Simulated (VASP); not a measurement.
# Hg (Pmmn) in VASP: further runs

Hg is run at these levels: PBE; tasks: single point, relaxation of cell and atoms.

All numbers are computed with VASP 6.6.1; they aren't measurements. Logs are shortened: lines on timing, memory, paths and dates and some standing lists are left out, and cuts for length are marked.

### Step 1. The cell of the first run

The structure is orthorhombic, space group Pmmn (No. 59). Conventional cell: a = 3.426 Å, b = 4.438 Å, c = 6.063 Å, α = 90.00°, β = 90.00°, γ = 90.00°. Within 3.8 Å of Hg (site symmetry mm2) lie 6 Hg at 2.86 to 3.43 Å.

The cell was generated, and may not be a known phase.

### Step 2. Single point, PBE

File INCAR:

```
PREC     = Accurate       # precision mode
ENCUT    = 500            # plane-wave cutoff, eV
EDIFF    = 1E-6           # SCF threshold, eV
ISMEAR   = 0              # smearing method
SIGMA    = 0.1            # smearing width, eV
LREAL    = F              # projectors in reciprocal space
LASPH    = T              # aspherical terms in the spheres
NELM     = 120            # most SCF steps
ALGO     = Normal         # electronic algorithm
ISIF     = 2              # what is computed and relaxed
LWAVE    = F              # write WAVECAR
LCHARG   = F              # write CHGCAR
GGA      = PE             # functional
NBANDS   = 19             # bands
GGA_COMPAT= F
```

File KPOINTS:

```
Automatic mesh
0
Gamma
  6 4 4
```

File POSCAR:

```
Hg
1.0
    3.4257283800      0.0000000000      0.0000000000
    0.0000000000      4.4382743200      0.0000000000
    0.0000000000      0.0000000000      6.0632311100
Hg
2
Direct
    0.0000000000      0.0000000000      0.4540547200
    0.5000000000      0.5000000000      0.5459452800
```

Potentials or basis: VASP PAW PBE potentials, release 64 (Hg).

The run is started by

```sh
$ cat potpaw_PBE.64/Hg/POTCAR > POTCAR
$ mpirun -np 1 vasp_std > vasp.out
```

OUTCAR:

```text
PREC = Accurate
   ENCUT = 500
   EDIFF = 1E-6
   ISMEAR = 0
   LREAL = F
   LASPH = T
   NELM = 120
   ISIF = 2
   GGA = PE

 ion  position               nearest neighbor table
   1  0.000  0.000  0.454-   2 2.86   2 2.86   2 2.86   2 2.86
   2  0.500  0.500  0.546-   1 2.86   1 2.86   1 2.86   1 2.86

  LATTYP: Found a simple orthorhombic cell.
 ALAT       =     3.4257283800
 B/A-ratio  =     1.2955709933
 C/A-ratio  =     1.7699100563

  Lattice vectors:

 A1 = (   3.4257283800,   0.0000000000,   0.0000000000)
 A2 = (   0.0000000000,   4.4382743200,   0.0000000000)
 A3 = (   0.0000000000,   0.0000000000,   6.0632311100)

Analysis of symmetry for initial positions (statically):
=====================================================================
 Subroutine PRICEL returns:
 Original cell was already a primitive cell.

 Routine SETGRP: Setting up the symmetry group for a
 simple orthorhombic supercell.

 Subroutine GETGRP returns: Found  8 space group operations
 (whereof  4 operations were pure point group operations)
 out of a pool of  8 trial point group operations.

The static configuration has the point symmetry C_2v.
 The point group associated with its full space group is D_2h.

Analysis of symmetry for dynamics (positions and initial velocities):
=====================================================================
 Subroutine PRICEL returns:
 Original cell was already a primitive cell.

 Routine SETGRP: Setting up the symmetry group for a
 simple orthorhombic supercell.

 Subroutine GETGRP returns: Found  8 space group operations
 (whereof  4 operations were pure point group operations)
 out of a pool of  8 trial point group operations.

The dynamic configuration has the point symmetry C_2v.
 The point group associated with its full space group is D_2h.

 Subroutine INISYM returns: Found  8 space group operations
 (whereof  4 operations are pure point group operations),
 and found     1 'primitive' translations

----------------------------------------------------------------------------------------

                                     Primitive cell

  volume of cell :      92.1873

  direct lattice vectors                    reciprocal lattice vectors
     3.425728380  0.000000000  0.000000000     0.291908724  0.000000000  0.000000000
     0.000000000  4.438274320  0.000000000     0.000000000  0.225312797  0.000000000
     0.000000000  0.000000000  6.063231110     0.000000000  0.000000000  0.164928564

[... 81 lines left out ...]
   ENCUT  =  500.0 eV  36.75 Ry    6.06 a.u.   6.25  8.09 11.05*2*pi/ulx,y,z
   NELM   =    120;   NELMIN=  2; NELMDL= -5     # of ELM steps
   EDIFF  = 0.1E-05   stopping-criterion for ELM
   LREAL  =      F    real-space projection
   EDIFFG = 0.1E-04   stopping-criterion for IOM
   NSW    =      0    number of steps for IOM
   IBRION =     -1    ionic relax: 0-MD 1-quasi-New 2-CG
   NFREE  =      0    steps in history (QN), initial steepest desc. (CG)
   ISIF   =      2    stress and relaxation
   ISYM   =      2    0-nonsym 1-usesym 2-fastsym
   POTIM  = 0.5000    time-step for ionic-motion
   TEBEG  =    0.0;   TEEND  =   0.0 temperature during run
   PSTRESS=    0.0 pullay stress
   NELECT =      24.0000    total number of electrons
   NUPDOWN=      -1.0000    fix difference up-down
   EMIN   =  10.00;   EMAX   =-10.00  energy-range for DOS
   EFERMI =   0.00;   METHOD = LEGACY
   ISMEAR =     0;   SIGMA  =   0.10  broadening in eV -4-tet -1-fermi 0-gaus
   EFERMI_NEDOS =   21; number of points for ismear=-14 and -15
   IALGO  =     38    algorithm
   IMIX   =      4    mixing-type and parameters
     AMIX     =   0.40;   BMIX     =  1.00
     AMIX_MAG =   1.60;   BMIX_MAG =  1.00
  volume/ion in A,a.u.               =      46.09       311.06
  Fermi-wavevector in a.u.,A,eV,Ry     =   1.045333  1.975394 14.867386  1.092722
  Thomas-Fermi vector in A             =   2.180125
   LORBIT       =      0    0 simple, 1 ext, 2 COOP (PROOUT), +10 PAW based schemes
   GGA     = PE    functional components
   LHFCALC =     F    Hartree Fock is set to
   AEXX    =    0.0000 exact exchange contribution
   IVDW    =     0    specifies the selected vdW correction
   LEPSILON=     F    determine dielectric tensor
   LRPA    =     F    only Hartree local field effects (RPA)
 non-spin polarized calculation
 Gauss-broadening in eV      SIGMA  =   0.10
  energy-cutoff  :      500.00
  volume of cell :       92.19
 maximum number of plane-waves:      2368
 NGX is ok and might be reduce to    28

 number of electron      23.9999996 magnetization

 Free energy of the ion-electron system (eV)
  ---------------------------------------------------
  ext. energy  EPLUGINS =         0.00000000
  ---------------------------------------------------
  free energy    TOTEN  =         0.19559120 eV

  energy without entropy =        0.20497199  energy(sigma->0) =        0.20028160

 E-fermi :  -0.6842     XC(G=0):  -6.8694

 val. band max:       -0.7169951691   @ k =   0.5000   0.5000   0.5000
 cond. band min:      -0.6772960359   @ k =   0.0000   0.0000   0.0000
 fundamental gap:      0.0396991332
 Fermi energy:        -0.6842303593

 k-point     1 :       0.0000    0.0000    0.0000
  band No.  band energies     occupation
      1      -8.9430      2.00000
      2      -8.4783      2.00000
      3      -8.3428      2.00000
      4      -7.5210      2.00000
      5      -7.0664      2.00000
      6      -6.8239      2.00000
[... 505 lines left out ...]
      6      -6.7861      2.00000
[... 11 lines left out ...]
     18       6.6008      0.00000
     19       9.2308      0.00000

 [... further k-points ...]

------------------------ aborting loop because EDIFF is reached ----------------------------------------

  FORCE on cell =-STRESS in cart. coord.  units (eV):
  Direction    XX          YY          ZZ          XY          YZ          ZX
  --------------------------------------------------------------------------------------
  -------------------------------------------------------------------------------------
  Total        3.4123559      3.8577118     -0.0468563      0.0000000      0.0000000      0.0000000
  in kB       59.3053279     67.0454289     -0.8143437      0.0000000      0.0000000      0.0000000
  external PRESSURE =      41.8454710 kB  Pullay stress =       0.0000000 kB

 VOLUME and BASIS-vectors are now :
 -----------------------------------------------------------------------------
  energy-cutoff  :      500.00
  volume of cell :       92.19
      direct lattice vectors                 reciprocal lattice vectors
     3.425728380  0.000000000  0.000000000     0.291908724  0.000000000  0.000000000
     0.000000000  4.438274320  0.000000000     0.000000000  0.225312797  0.000000000
     0.000000000  0.000000000  6.063231110     0.000000000  0.000000000  0.164928564

 POSITION                                       TOTAL-FORCE (eV/Angst)
 -----------------------------------------------------------------------------------
      0.00000      0.00000      2.75304         0.000000      0.000000     -0.149726
      1.71286      2.21914      3.31019         0.000000      0.000000      0.149726
 -----------------------------------------------------------------------------------
    total drift:                                0.000000      0.000000      0.000000

  FREE ENERGIE OF THE ION-ELECTRON SYSTEM (eV)
  ---------------------------------------------------
  free  energy   TOTEN  =         0.1955912036 eV

  energy  without entropy=        0.2049719917  energy(sigma->0) =        0.20028160
```

OSZICAR:

```text
N       E                     dE             d eps       ncg     rms          rms(c)
DAV:   1     0.167917424071E+03    0.16792E+03   -0.11012E+04  1368   0.107E+03
DAV:   2     0.508196880811E+01   -0.16284E+03   -0.15665E+03  1428   0.285E+02
DAV:   3     0.160683687138E+00   -0.49213E+01   -0.48855E+01  1525   0.535E+01
DAV:   4     0.144547867328E+00   -0.16136E-01   -0.16132E-01  1529   0.317E+00
DAV:   5     0.144464231634E+00   -0.83636E-04   -0.83635E-04  1504   0.195E-01    0.545E+00
DAV:   6     0.191205053800E+00    0.46741E-01   -0.12330E-01  1520   0.341E+00    0.387E+00
DAV:   7     0.195155687352E+00    0.39506E-02   -0.26484E-02  1462   0.135E+00    0.922E-01
DAV:   8     0.195647227946E+00    0.49154E-03   -0.45362E-03  1494   0.699E-01    0.603E-02
DAV:   9     0.195618428468E+00   -0.28799E-04   -0.49234E-05  1502   0.595E-02    0.263E-02
DAV:  10     0.195592735023E+00   -0.25693E-04   -0.21065E-05  1456   0.320E-02    0.611E-03
DAV:  11     0.195591470438E+00   -0.12646E-05   -0.11454E-06  1258   0.587E-03    0.202E-03
DAV:  12     0.195591203628E+00   -0.26681E-06   -0.35121E-07  1141   0.425E-03
   1 F= 0.19559120E+00 E0= 0.20028160E+00  d E =-.938079E-02
```

stdout:

```text
POSCAR found type information on POSCAR Hg
 POSCAR found :  1 types and       2 ions
 scaLAPACK will be used
 LDA part: xc-table for (Slater+PW92), standard interpolation
 POSCAR, INCAR and KPOINTS ok, starting setup
 FFT: planning ... GRIDC
 FFT: planning ... GRID_SOFT
 FFT: planning ... GRID
 WAVECAR not read
 entering main loop
```

Run time: 44 s. Hardware: 1 thread of Intel Xeon Platinum 8488C (Sapphire Rapids), shared host; peak memory 0.21 GiB.

Results:

- Free energy: 0.1956 eV
- Pressure: 4.2 GPa
- Largest force: 0.150 eV/Å
- Band gap on the k mesh: zero (bands 12 and 13 overlap by 0.52 eV)

Forces in eV/Å, atoms in the order of the input:
```
Hg   0.000  0.000 -0.150
Hg   0.000  0.000  0.150
```

Levels at points of the mesh, in eV from the Fermi level:
| k point | band 9 | band 10 | band 11 | band 12 | band 13 | band 14 | band 15 | band 16 |
| --- | --- | --- | --- | --- | --- | --- | --- | --- |
| (0.00, 0.00, 0.00) | -5.94 | -5.76 | -4.84 | 0.01 | 1.90 | 3.55 | 3.62 | 7.05 |
| (0.50, 0.00, 0.00) | -5.89 | -5.89 | -3.05 | -3.05 | 4.04 | 4.04 | 6.33 | 6.33 |
| (0.00, 0.50, 0.00) | -5.85 | -5.85 | -4.66 | -4.66 | 2.82 | 2.82 | 5.58 | 5.58 |
| (0.50, 0.50, 0.00) | -5.69 | -5.69 | -0.49 | -0.49 | -0.10 | -0.10 | 5.25 | 5.25 |
| (0.00, 0.00, 0.50) | -5.87 | -5.75 | -4.84 | -0.74 | 1.96 | 3.44 | 6.62 | 7.11 |
| (0.50, 0.00, 0.50) | -5.89 | -5.89 | -3.00 | -3.00 | 3.16 | 3.16 | 6.79 | 6.79 |
| (0.00, 0.50, 0.50) | -5.85 | -5.85 | -4.60 | -4.60 | 1.90 | 1.90 | 8.73 | 8.73 |
| (0.50, 0.50, 0.50) | -5.69 | -5.69 | -0.44 | -0.44 | -0.03 | -0.03 | 4.43 | 4.43 |

Caveat: the stress differs along the axes, from -0 to 7 GPa; spin-orbit coupling is left out, which moves the levels of the heavy elements.

### Step 3. Relaxation of cell and atoms, PBE

File INCAR:

```
SYSTEM = Hg
ALGO     = Normal         ! electronic algorithm
EDIFF    = 1E-7           ! SCF threshold, eV
EDIFFG   = -0.04          ! ionic threshold
ENCUT    = 500            ! plane-wave cutoff, eV
GGA      = PE             ! functional
GGA_COMPAT= .FALSE.      
IBRION   = 2              ! ionic algorithm
ISIF     = 3              ! what is computed and relaxed
ISMEAR   = 0              ! smearing method
LASPH    = .TRUE.         ! aspherical terms in the spheres
LCHARG   = .FALSE.        ! write CHGCAR
LREAL    = .FALSE.        ! projectors in reciprocal space
LWAVE    = .FALSE.        ! write WAVECAR
NELM     = 120            ! most SCF steps
NELMIN   = 4            
NSW      = 90             ! ionic steps
PREC     = Accurate       ! precision mode
SIGMA    = 0.1            ! smearing width, eV
```

File KPOINTS:

```
k-points
0
G
  6 4 4
  0 0 0
```

POSCAR is that of step 2.

Potentials or basis: VASP PAW PBE potentials, release 64 (Hg).

The run is started by

```sh
$ cat potpaw_PBE.64/Hg/POTCAR > POTCAR
$ mpirun -np 1 vasp_std > vasp.out
```

It took 17 min on 1 thread of Intel Xeon Platinum 8488C (Sapphire Rapids), shared host; peak memory 0.24 GiB.

The run converged. Its results:

- Free energy: -0.3703 eV
- Relaxed volume: 27.59 Å³/atom
- Relaxed cell: a = 3.723 Å, b = 3.467 Å, c = 4.273 Å, α = 90.00°, β = 90.00°, γ = 90.00°
- Space group after relaxing (to 0.1 Å): Immm (No. 71)
- Pressure after relaxing: 0.0 GPa
- Largest force after relaxing: 0.030 eV/Å
- Band gap on the k mesh: zero (bands 12 and 13 overlap by 2.40 eV)

Forces in eV/Å, atoms in the order of the input:
```
Hg   0.000  0.000  0.030
Hg   0.000  0.000 -0.030
```

Stress tensor (GPa, compression positive):
```
 0.09  0.00  0.00
 0.00 -0.11  0.00
 0.00  0.00  0.01
```

Final structure:
```xyz
2
Lattice="3.7234 0.0000 0.0000 0.0000 3.4674 0.0000 0.0000 0.0000 4.2733" Properties=species:S:1:pos:R:3 pbc="T T T"
Hg    0.0000    0.0000    1.0567
Hg    1.8617    1.7337    3.2165
```

Levels at points of the mesh, in eV from the Fermi level:
| k point | band 10 | band 11 | band 12 | band 13 | band 14 | band 15 |
| --- | --- | --- | --- | --- | --- | --- |
| (0.00, 0.00, 0.00) | -5.48 | -5.44 | 1.52 | 1.87 | 4.41 | 6.10 |
| (0.50, 0.00, 0.00) | -5.96 | -4.16 | -4.16 | 5.72 | 5.72 | 6.12 |
| (0.00, 0.50, 0.00) | -6.04 | -3.57 | -3.57 | 5.59 | 5.59 | 6.61 |
| (0.50, 0.50, 0.00) | -5.38 | -0.72 | -0.72 | -0.15 | -0.15 | 7.43 |
| (0.00, 0.00, 0.50) | -5.89 | -5.03 | -4.96 | 7.61 | 7.73 | 8.09 |
| (0.50, 0.00, 0.50) | -5.45 | -1.94 | -1.94 | -0.89 | -0.89 | 10.54 |
| (0.00, 0.50, 0.50) | -5.46 | -1.40 | -1.40 | -0.62 | -0.62 | 9.29 |
| (0.50, 0.50, 0.50) | -5.66 | -0.62 | -0.62 | 2.93 | 2.93 | 3.42 |

Caveat: the volume moved by over 15 % at a fixed basis, so the end points are rough; the relaxation moved the vacuum too, so the length across it says nothing of the material; spin-orbit coupling is left out, which moves the levels of the heavy elements.

The gap in the log of VASP goes by the Fermi energy; the results here count the filled bands.